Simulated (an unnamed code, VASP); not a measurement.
# HfSc in VASP and in the unnamed code

Contents of INCAR:

```
SYSTEM = HfSc
ALGO = Normal
EDIFF = 1E-7
ENCUT = 520
ISIF = 2
ISMEAR = -1
LASPH = .TRUE.
LCHARG = .FALSE.
LREAL = .FALSE.
LWAVE = .FALSE.
NBANDS = 18
NELM = 80
PREC = Accurate
SIGMA = 0.03
```

The input KPOINTS:

```
k-points
0
G
  10 10 6
  0 0 0
```

File POSCAR:

```
HfSc
1.0
    3.2401204000      0.0000000000      0.0000000000
   -1.6200602000      2.8060265777      0.0000000000
    0.0000000000      0.0000000000      5.1041293100
Hf Sc
1 1
Direct
    0.6666666667      0.3333333333      0.5000000000
    0.3333333333      0.6666666667      0.0000000000
```

Input for the unnamed code:

```yaml
crystal:
  lattice:
    - [3.2401204, 0.0, 0.0]
    - [-1.6200602, 2.8060265777, 0.0]
    - [0.0, 0.0, 5.10412931]
  atoms:
    - { symbol: Hf, position: [0.6666666667, 0.3333333333, 0.5] }
    - { symbol: Sc, position: [0.3333333333, 0.6666666667, 0.0] }
kpoints:
  mp_grid: { grid: [10, 10, 6] }
scf:
  occupations: { method: fermi_dirac, width: 0.03 }
  lower_state_search: "off"
hamiltonian:
  xc: lda
  pseudopotentials: { kind: paw }
output:
  forces: true
  stress: true
  eigenvalues: true
  populations: true
  dos: { projected: true, de: 0.1, e_range: [-8, 5] }
  write_density: true
  write_potential: true
  elf: true
  volumetric_format: npy
```

Alike in both runs: task single point; functional LDA; k mesh 10 × 10 × 6; occupations fermi-dirac, width 0.03 eV; no spin polarisation.

|  | VASP | unnamed code |
| --- | --- | --- |
| version | VASP 6.6.1 | unnamed code |
| potentials or method | VASP PAW LDA potentials, release 64 (Hf_pv, Sc_sv) | PAW with the unnamed code's default frozen-core files, scalar-relativistic |
| plane-wave cutoff (eV) | 520 | 420 |
| valence electrons in the cell | 21 | 37 |

```tsv
	VASP	unnamed code	unnamed code less VASP
pressure (GPa)	-6.5	-6.6	-0.12
traceless stress, the component that is largest in VASP (GPa)	-0.14	-0.17	-0.029
```

LDA's correlation is that of Perdew and Zunger in VASP and of Perdew and Wang (1992) in the unnamed code. VASP's potentials hold 21 valence electrons a cell and the unnamed code's 37, so a difference there can come from the potentials and not from the codes.

Neither program's run includes spin-orbit coupling.

Cost of the runs:

- unnamed code: 5.4 s of wall time on 1 thread of an Intel Xeon at 2.8 GHz (Skylake/Cascade Lake), started by `dft run input.yaml --threads 1 --pin off --max-ram 3072MiB --backend cpu --events-out ev --progress --plain --runs-dir out`.

Each time is that of a single run on a host shared with other jobs, which can slow it. A time includes anything else that the run computed. The unnamed code was a development build. These times show the scale of the cost.
